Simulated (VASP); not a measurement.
# H (P1) in VASP: single point with r2SCAN

Aim: the single point of H with r2SCAN.

Program: VASP 6.6.1. These are calculated values, not measurements. Logs are shortened: lines on timing, memory, paths and dates and some standing lists are left out, and cuts for length are marked.

**1. The cell of the first run**

The typed cell holds 8 atoms: a = 3.808 Å, b = 3.804 Å, c = 3.802 Å, α = 89.87°, β = 89.95°, γ = 90.04°.

**2. Single point, r2SCAN, collinear spin**

File POSCAR:

```
H
1.0
    3.8078054700     -0.0013915500      0.0016907400
   -0.0013915500      3.8043727900      0.0043874900
    0.0016907400      0.0043874900      3.8022312500
H
8
Direct
    0.0141300000      0.0032010000      0.9994010000
    0.4976800000      0.4629120000      0.5268470000
    0.9988360000      0.5174130000      0.2538420000
    0.0398980000      0.4801490000      0.7351630000
    0.2099860000      0.0224200000      0.4910300000
    0.7257810000      0.0105840000      0.5173350000
    0.5278350000      0.7431940000      0.9945870000
    0.5079870000      0.2579810000      0.9659160000
```

File INCAR.step1:

```
SYSTEM = H
PREC = Accurate ; ENCUT = 550
ISMEAR = -1 ; SIGMA = 0.1
LREAL = .FALSE. ; LASPH = .TRUE.
NELM = 200 ; ISPIN = 2
MAGMOM = -0.25 0.18 0.22 -0.19 0.28 -0.28 0 -0.03 ; NBANDS = 18
GGA = PE ; ALGO = Normal
EDIFF = 1E-5 ; LWAVE = .TRUE.
LCHARG = .FALSE. ; GGA_COMPAT = .FALSE.
```

File INCAR.step2:

```
SYSTEM = H
PREC = Accurate ; ENCUT = 550
EDIFF = 1E-6 ; ISMEAR = -1
SIGMA = 0.1 ; LREAL = .FALSE.
LASPH = .TRUE. ; NELM = 200
ALGO = Normal ; ISIF = 2
LWAVE = .FALSE. ; LCHARG = .FALSE.
ISPIN = 2 ; MAGMOM = -0.25 0.18 0.22 -0.19 0.28 -0.28 0 -0.03
LORBIT = 11 ; METAGGA = R2SCAN
LMIXTAU = .TRUE. ; NBANDS = 18
ISTART = 1 ; GGA_COMPAT = .FALSE.
```

File KPOINTS:

```
regular mesh
0
G
  5 5 5
  0 0 0
```

Potentials or basis: VASP PAW PBE potentials, release 64 (H).

Command:

```sh
> cat potpaw_PBE.64/H/POTCAR > POTCAR
> cp INCAR.step1 INCAR
> mpirun -np 1 vasp_std > vasp.out
> cp INCAR.step2 INCAR
> mpirun -np 1 vasp_std > vasp.out
```

OUTCAR:

```text
SYSTEM = H
   PREC = Accurate
   ENCUT = 550
   EDIFF = 1E-6
   ISMEAR = -1
   LREAL = .FALSE.
   LASPH = .TRUE.
   NELM = 200
   ISIF = 2
   ISPIN = 2
   LORBIT = 11
   METAGGA = R2SCAN
   ISTART = 1

 ion  position               nearest neighbor table
   1  0.014  0.003  0.999-
   2  0.498  0.463  0.527-
   3  0.999  0.517  0.254-
   4  0.040  0.480  0.735-
   5  0.210  0.022  0.491-
   6  0.726  0.011  0.517-
   7  0.528  0.743  0.995-
   8  0.508  0.258  0.966-

  LATTYP: Found a triclinic cell.
 ALAT       =     3.8022341573
 B/A-ratio  =     1.4146214643
 C/A-ratio  =     1.7346443905
 COS(alpha) =     0.0000438091
 COS(beta)  =     0.5783305838
 COS(gamma) =     0.7062740500

  Lattice vectors:

 A1 = (  -0.0016907400,  -0.0043874900,  -3.8022312500)
 A2 = (   3.8061147300,  -0.0057790400,  -3.8005405100)
 A3 = (  -3.8081046600,  -3.8073687300,  -3.8083094800)

Analysis of symmetry for initial positions (statically):
=====================================================================
 Subroutine PRICEL returns:
 Original cell was already a primitive cell.

 Routine SETGRP: Setting up the symmetry group for a
 triclinic supercell.

 Subroutine GETGRP returns: Found  1 space group operations
 (whereof  1 operations were pure point group operations)
 out of a pool of  2 trial point group operations.

The static configuration has the point symmetry C_1 .

Analysis of symmetry for dynamics (positions and initial velocities):
=====================================================================
 Subroutine PRICEL returns:
 Original cell was already a primitive cell.

 Routine SETGRP: Setting up the symmetry group for a
 triclinic supercell.

 Subroutine GETGRP returns: Found  1 space group operations
 (whereof  1 operations were pure point group operations)
 out of a pool of  2 trial point group operations.

The dynamic configuration has the point symmetry C_1 .

Analysis of structural, dynamic, and magnetic symmetry:
=====================================================================
 Subroutine PRICEL returns:
 Original cell was already a primitive cell.

 Routine SETGRP: Setting up the symmetry group for a
 triclinic supercell.

 Subroutine GETGRP returns: Found  1 space group operations
 (whereof  1 operations were pure point group operations)
 out of a pool of  2 trial point group operations.

The overall configuration has the point symmetry C_1 .

 Subroutine INISYM returns: Found  1 space group operations
 (whereof  1 operations are pure point group operations),
 and found     1 'primitive' translations

----------------------------------------------------------------------------------------

                                     Primitive cell

  volume of cell :      55.0802

  direct lattice vectors                    reciprocal lattice vectors
     3.807805470 -0.001391550  0.001690740     0.262618545  0.000096194 -0.000116890
    -0.001391550  3.804372790  0.004387490     0.000096194  0.262855803 -0.000303359
     0.001690740  0.004387490  3.802231250    -0.000116890 -0.000303359  0.263003869

  length of vectors
     3.807806100  3.804375574  3.802234157     0.262618588  0.262855996  0.263004070

  position of ions in fractional coordinates (direct lattice)
     0.014130000  0.003201000  0.999401000
     0.497680000  0.462912000  0.526847000
     0.998836000  0.517413000  0.253842000
     0.039898000  0.480149000  0.735163000
     0.209986000  0.022420000  0.491030000
     0.725781000  0.010584000  0.517335000
     0.527835000  0.743194000  0.994587000
     0.507987000  0.257981000  0.965916000

  ion indices of the primitive-cell ions
   primitive index   ion index
                 1           1
[... 40 lines left out ...]
  0.200000  0.200000  0.000000      2.000000
  0.400000  0.200000  0.000000      2.000000
[... 16 lines left out ...]
 -0.200000  0.200000  0.200000      2.000000
  0.000000  0.400000  0.200000      2.000000
 [... further k-points ...]
   k-points           NKPTS =     63   k-points in BZ     NKDIM =     63   number of bands    NBANDS=     18
   number of dos      NEDOS =    301   number of ions     NIONS =      8
   total plane-waves  NPLWV =  27000
   dimension x,y,z NGX =    30 NGY =   30 NGZ =   30
   dimension x,y,z NGXF=    60 NGYF=   60 NGZF=   60
   ions per type =               8
   NGX,Y,Z   is equivalent  to a cutoff of  13.10, 13.11, 13.12 a.u.
   NGXF,Y,Z  is equivalent  to a cutoff of  26.20, 26.22, 26.23 a.u.
 SYSTEM =  H
   PREC   = accura    normal or accurate (medium, high low for compatibility)
   ISTART =      1    job   : 0-new  1-cont  2-samecut
   ICHARG =      0    charge: 1-file 2-atom 10-const
   ISPIN  =      2    spin polarized calculation?
   LNONCOLLINEAR =      F non collinear calculations
   LSORBIT =      F    spin-orbit coupling
   LASPH  =      T    aspherical Exc in radial PAW
   ENCUT  =  550.0 eV  40.42 Ry    6.36 a.u.   7.28  7.27  7.27*2*pi/ulx,y,z
   NELM   =    200;   NELMIN=  2; NELMDL=  0     # of ELM steps
   EDIFF  = 0.1E-05   stopping-criterion for ELM
   LREAL  =      F    real-space projection
   EDIFFG = 0.1E-04   stopping-criterion for IOM
   NSW    =      0    number of steps for IOM
   IBRION =     -1    ionic relax: 0-MD 1-quasi-New 2-CG
   NFREE  =      0    steps in history (QN), initial steepest desc. (CG)
   ISIF   =      2    stress and relaxation
   ISYM   =      2    0-nonsym 1-usesym 2-fastsym
   POTIM  = 0.5000    time-step for ionic-motion
   TEBEG  =    0.0;   TEEND  =   0.0 temperature during run
   PSTRESS=    0.0 pullay stress
   NELECT =       8.0000    total number of electrons
   NUPDOWN=      -1.0000    fix difference up-down
   EMIN   =  10.00;   EMAX   =-10.00  energy-range for DOS
   EFERMI =   0.00;   METHOD = LEGACY
   ISMEAR =    -1;   SIGMA  =   0.10  broadening in eV -4-tet -1-fermi 0-gaus
   EFERMI_NEDOS =   21; number of points for ismear=-14 and -15
   IALGO  =     38    algorithm
   IMIX   =      4    mixing-type and parameters
     AMIX     =   0.40;   BMIX     =  1.00
     AMIX_MAG =   1.60;   BMIX_MAG =  1.00
  volume/ion in A,a.u.               =       6.89        46.46
  Fermi-wavevector in a.u.,A,eV,Ry     =   0.860544  1.626192 10.075598  0.740536
  Thomas-Fermi vector in A             =   1.978064
   LORBIT       =     11    0 simple, 1 ext, 2 COOP (PROOUT), +10 PAW based schemes
   METAGGA = R2SCAN    functional components
   LHFCALC =     F    Hartree Fock is set to
   AEXX    =    0.0000 exact exchange contribution
   IVDW    =     0    specifies the selected vdW correction
   LEPSILON=     F    determine dielectric tensor
   LRPA    =     F    only Hartree local field effects (RPA)
 spin polarized calculation
  energy-cutoff  :      550.00
  volume of cell :       55.08
 maximum number of plane-waves:      1625
 NGX is ok and might be reduce to    30

 number of electron       8.0000000 magnetization      -0.0002886

 Free energy of the ion-electron system (eV)
  ---------------------------------------------------
  ext. energy  EPLUGINS =         0.00000000
  ---------------------------------------------------
  free energy    TOTEN  =       -13.24175285 eV

  energy without entropy =      -13.17808859  energy(sigma->0) =      -13.20992072

 E-fermi :  -2.1326     XC(G=0):  -8.7319

 val. band max:       -2.1327281931   @ k =  -0.4000  -0.2000   0.4000
 cond. band min:      -2.1213892501   @ k =   0.4000   0.4000   0.4000
 fundamental gap:      0.0113389430
 Fermi energy:        -2.1326133200

 spin component 1

 k-point     1 :       0.0000    0.0000    0.0000
  band No.  band energies     occupation
      1     -11.2044      1.00000
      2      -3.3979      1.00000
      3      -3.0540      0.99990
      4      -2.8643      0.99934
      5      -0.6339      0.00000
      6       0.2270      0.00000
[... 435 lines left out ...]
      5      -1.5486      0.00290
      6       0.1745      0.00000
[... 8 lines left out ...]
     15      14.2579      0.00000
     16      15.4863      0.00000

 [... further k-points ...]

 spin component 2

 k-point     1 :       0.0000    0.0000    0.0000
  band No.  band energies     occupation
      1     -11.2046      1.00000
      2      -3.3979      1.00000
      3      -3.0544      0.99990
      4      -2.8646      0.99934
      5      -0.6341      0.00000
      6       0.2266      0.00000
[... 435 lines left out ...]
      5      -1.5487      0.00290
      6       0.1739      0.00000
[... 8 lines left out ...]
     15      14.2579      0.00000
     16      15.4861      0.00000

 [... further k-points ...]

 [bands above 16 left out]

------------------------ aborting loop because EDIFF is reached ----------------------------------------

  FORCE on cell =-STRESS in cart. coord.  units (eV):
  Direction    XX          YY          ZZ          XY          YZ          ZX
  --------------------------------------------------------------------------------------
  -------------------------------------------------------------------------------------
  Total       -7.2576092     -7.6094573     -8.1245319      0.1193709      0.3656149      0.2064122
  in kB     -211.1098696   -221.3444512   -236.3269814      3.4722690     10.6350332      6.0041346
  external PRESSURE =    -222.9271007 kB  Pullay stress =       0.0000000 kB

 VOLUME and BASIS-vectors are now :
 -----------------------------------------------------------------------------
  energy-cutoff  :      550.00
  volume of cell :       55.08
      direct lattice vectors                 reciprocal lattice vectors
     3.807805470 -0.001391550  0.001690740     0.262618545  0.000096194 -0.000116890
    -0.001391550  3.804372790  0.004387490     0.000096194  0.262855803 -0.000303359
     0.001690740  0.004387490  3.802231250    -0.000116890 -0.000303359  0.263003869

 POSITION                                       TOTAL-FORCE (eV/Angst)
 -----------------------------------------------------------------------------------
      0.05549      0.01654      3.79999         0.138836      0.108547     -0.040942
      1.89532      1.76271      2.00607        -0.129046     -0.561868      0.523954
      3.80308      1.96816      0.96912         0.006340     -0.032786      0.317680
      0.15250      1.82984      2.79743         0.262908     -0.086532     -0.460804
      0.80038      0.08716      1.86746        -0.407510      0.099382     -0.059657
      2.76449      0.04153      1.96830        -0.027064      0.336060      0.165751
      2.01054      2.83102      3.78580         0.085323     -0.245815     -0.160015
      1.93559      0.98499      3.67463         0.070214      0.383011     -0.285967
 -----------------------------------------------------------------------------------
    total drift:                                0.000164      0.000019     -0.000009

  FREE ENERGIE OF THE ION-ELECTRON SYSTEM (eV)
  ---------------------------------------------------
  free  energy   TOTEN  =       -13.2417528493 eV

  energy  without entropy=      -13.1780885937  energy(sigma->0) =      -13.20992072

 total charge

# of ion       s       p       d       tot
------------------------------------------
    1        0.335   0.005   0.000   0.340
    2        0.331   0.006   0.000   0.337
    3        0.331   0.005   0.000   0.336
    4        0.330   0.006   0.000   0.336
    5        0.327   0.006   0.000   0.332
    6        0.332   0.005   0.000   0.337
    7        0.331   0.005   0.000   0.336
    8        0.325   0.006   0.000   0.331
--------------------------------------------------
tot          2.642   0.044   0.000   2.686

 magnetization (x)

# of ion       s       p       d       tot
------------------------------------------
    1       -0.000  -0.000   0.000  -0.000
    2        0.000  -0.000   0.000   0.000
    3        0.000   0.000   0.000   0.000
    4       -0.000  -0.000   0.000  -0.000
    5        0.000   0.000   0.000   0.000
    6       -0.000  -0.000   0.000  -0.000
    7        0.000  -0.000   0.000   0.000
    8       -0.000  -0.000   0.000  -0.000
--------------------------------------------------
tot         -0.000  -0.000   0.000  -0.000
```

Run time: 3.3 min. Hardware: 1 thread of AMD EPYC 9R45 (Zen 5), shared host; peak memory 0.21 GiB.

What came out:

```yaml
Free_energy: -13.2418 eV
Pressure: -22.3 GPa
Largest_force: 0.779 eV/Å
Band_gap_on_the_k_mesh: zero (filled and empty bands overlap)
Net_moment: 0.00 μB per cell
Valence_electrons_inside_the_program's_atomic_spheres: H 0.34, 0.33 (each value once)
```

Forces in eV/Å, atoms in the order of the input:
```
H    0.139  0.109 -0.041
H   -0.129 -0.562  0.524
H    0.006 -0.033  0.318
H    0.263 -0.087 -0.461
H   -0.408  0.099 -0.060
H   -0.027  0.336  0.166
H    0.085 -0.246 -0.160
H    0.070  0.383 -0.286
```

Caveat: the cell stands under tension; the nearest neighbours stand farther apart than a usual bond; the PAW data sets were made with another functional, which shifts forces and pressure a little.
